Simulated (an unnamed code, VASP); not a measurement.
# KF: VASP beside the unnamed code

INCAR

```
SYSTEM = KF
  PREC = Accurate
  ENCUT = 520
  EDIFF = 1E-6
  ISMEAR = 0
  SIGMA = 0.05
  LREAL = .FALSE.
  LASPH = .TRUE.
  NELM = 80
  ALGO = Normal
  ISIF = 2
  LWAVE = .FALSE.
  LCHARG = .FALSE.
  GGA = PE
  NBANDS = 15
```

KPOINTS

```
Automatic mesh
0
G
  8 8 8
  0 0 0
```

Contents of POSCAR:

```
KF
1.0
    0.1461194587      2.7710199151      2.7710199151
    2.7710199151      0.1461194587      2.7710199151
    2.7710199151      2.7710199151      0.1461194587
K F
1 1
Direct
    0.0000000000      0.0000000000      0.0000000000
    0.5000000000      0.5000000000      0.5000000000
```

Input for the unnamed code:

```yaml
crystal:
  lattice:
    - [0.1461194587, 2.7710199151, 2.7710199151]
    - [2.7710199151, 0.1461194587, 2.7710199151]
    - [2.7710199151, 2.7710199151, 0.1461194587]
  atoms:
    - { symbol: K, position: [0.0, 0.0, 0.0] }
    - { symbol: F, position: [0.5, 0.5, 0.5] }
basis:
  ecutwfc: 520.0
kpoints:
  mp_grid: { grid: [8, 8, 8] }
hamiltonian:
  xc: pbe
scf:
  occupations: { method: gaussian, width: 0.05 }
output:
  forces: true
  stress: true
  eigenvalues: true
```

Alike in both runs: task single point; functional PBE; k mesh 8 × 8 × 8; occupations gaussian, width 0.05 eV; no spin polarisation.

```csv
,VASP,unnamed code
version,VASP 6.6.1,unnamed code
potentials or method,"VASP PAW PBE potentials, release 64 (K_sv, F)","scalar-relativistic, plane waves, PAW"
plane-wave cutoff (eV),520,520
valence electrons in the cell,16,16
```

|  | VASP | unnamed code | unnamed code less VASP |
| --- | --- | --- | --- |
| gap on the k mesh at the Fermi level (eV) | 5.96 | 5.98 | +0.015 |
| least direct gap on the mesh (eV) | 5.96 | 5.98 | +0.015 |
| pressure (GPa) | 0.4 | 0.4 | -0.01 |
| traceless stress, the component that is largest in VASP (GPa) | -0.84 | -0.85 | -0.008 |

With one functional, cell and mesh, what is left measures potentials, basis and numerics.

Run times:

- unnamed code: 1.2 s of wall time on 1 thread of an Intel Xeon 6975P-C (Granite Rapids), started by `dft run input.yaml --threads 1 --pin off --max-ram 2048MiB --backend cpu --events-out ev --progress --plain --runs-dir out`.

Each run was timed once on a host shared with other jobs, which can slow it. A run may also have computed things that aren't shown. The unnamed code was a development build. These times show the scale of the cost.
